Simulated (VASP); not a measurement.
KCl, 2 atoms in the cell. Symmetry: Pm-3m, No. 221, cubic system. The conventional cell has a = 3.149 Å, b = 3.149 Å, c = 3.149 Å, α = 90.00°, β = 90.00°, γ = 90.00°. K (site symmetry m-3m) has 8 Cl at 2.73 Å and 6 K at 3.15 Å within 3.6 Å. Within 3.6 Å of Cl (site symmetry m-3m) lie 8 K at 2.73 Å and 6 Cl at 3.15 Å. 

| Quantity | Value |
| --- | --- |
| Program | VASP 6.6.1 |
| Task | relaxation of cell and atoms |
| Functional | PBEsol |
| Potentials or basis | VASP PAW PBE potentials, release 64 (K_sv, Cl) |
| Cutoff | 500 eV |
| k mesh | 8 × 8 × 8 |
| Occupations | gaussian, width 0.01 eV |
| Spin | no spin polarisation |
| Target pressure | 39.6 GPa |
| Dipole correction | no |
| Further INCAR settings | ALGO = Normal; EDIFF = 1e-07; IBRION = 2; EDIFFG = -0.002; NSW = 80; ISIF = 3 |

Potentials or basis: VASP PAW PBE potentials, release 64 (K_sv, Cl).

Command:

```console
$ cat potpaw_PBE.64/K_sv/POTCAR potpaw_PBE.64/Cl/POTCAR > POTCAR
$ mpirun -np 1 vasp_std > vasp.out
```

Hardware: 1 thread of AMD EPYC 7R13 Processor (Zen 3), with other jobs on the host.

Problem. Estimate the wall time of this run.

Solution. It took 29 s on 1 thread of AMD EPYC 7R13 Processor (Zen 3), with other jobs on the host, peak memory 0.12 GiB. Counts: scf iterations 32, k points 35, ion steps 3.
